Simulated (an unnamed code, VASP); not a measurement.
## Two plane-wave programs on Zn

The input INCAR:

```
SYSTEM = Zn
ALGO = Fast ; EDIFF = 1E-6
EDIFFG = -0.0325 ; ENCUT = 600
GGA = PE ; IBRION = 2
ISIF = 3 ; ISMEAR = 0
LASPH = .TRUE. ; LCHARG = .FALSE.
LREAL = .FALSE. ; LWAVE = .FALSE.
NELM = 100 ; NSW = 90
PREC = Accurate ; SIGMA = 0.1
```

Contents of KPOINTS:

```
k-points
0
G
  6 6 4
  0 0 0
```

POSCAR

```
Zn
1.0
    5.5029727302      0.0000000000      0.0000000000
   -2.7514863651      4.7657141807      0.0000000000
    0.0000000000      0.0000000000      4.3944631190
Zn
6
Direct
    0.6646885032      0.8323442516      0.2500000000
    0.1676557484      0.3353114968      0.2500000000
    0.8323442516      0.1676557484      0.7500000000
    0.3353114968      0.1676557484      0.7500000000
    0.8323442516      0.6646885032      0.7500000000
    0.1676557484      0.8323442516      0.2500000000
```

Input for the unnamed code:

```yaml
crystal:
  lattice:
    - [5.5029727302, 0.0, 0.0]
    - [-2.7514863651, 4.7657141807, 0.0]
    - [0.0, 0.0, 4.394463119]
  atoms:
    - { symbol: Zn, position: [0.6646885032, 0.8323442516, 0.25] }
    - { symbol: Zn, position: [0.1676557484, 0.3353114968, 0.25] }
    - { symbol: Zn, position: [0.8323442516, 0.1676557484, 0.75] }
    - { symbol: Zn, position: [0.3353114968, 0.1676557484, 0.75] }
    - { symbol: Zn, position: [0.8323442516, 0.6646885032, 0.75] }
    - { symbol: Zn, position: [0.1676557484, 0.8323442516, 0.25] }
basis:
  ecutwfc: 420
kpoints:
  mp_grid: { grid: [6, 6, 4] }
hamiltonian:
  xc: pbe
scf:
  occupations: { method: gaussian, width: 0.1 }
output:
  forces: true
  stress: true
  eigenvalues: true
relax:
  adjacent_minimum: "off"
  f_tol: 0.0325
  max_steps: 70
  cell: { stress_tol: 0.24 }
```

Alike in both runs: task relaxation of cell and atoms; functional PBE; k mesh 6 × 6 × 4; occupations gaussian, width 0.1 eV; no spin polarisation.

|  | VASP | unnamed code |
| --- | --- | --- |
| version | VASP 6.6.1 | unnamed code |
| potentials or method | VASP PAW PBE potentials, release 64 (Zn), cutoff 600 eV | scalar-relativistic, plane waves, PAW |
| valence electrons in the cell | 72 | 72 |

The unnamed code gave:

```
gap on the k mesh at the Fermi level, each at its own relaxed structure (eV) : none
relaxed volume (Å³/atom)                                                     : 17.48
relaxed cell length with the largest relative difference (Å)                 : 4.170
```

Task: Estimate VASP's values.

Result: gap on the k mesh at the Fermi level, each at its own relaxed structure (eV): none; relaxed volume (Å³/atom): 17.50; relaxed cell length with the largest relative difference (Å): 4.144.

A gap of «none» marks a metal or a gap that the smearing closes.

Time and hardware:

- unnamed code: 39 s of wall time on 2 threads of an Intel Xeon at 2.5 GHz (Skylake/Cascade Lake), started by `dft run input.yaml --threads 2 --pin off --max-ram 5120MiB --backend cpu --events-out ev --progress --plain --runs-dir out`.

Each time is that of a single run on a host shared with other jobs, which can slow it. The unnamed code's time covers its whole relaxation, of 5 steps. The unnamed code was a development build.
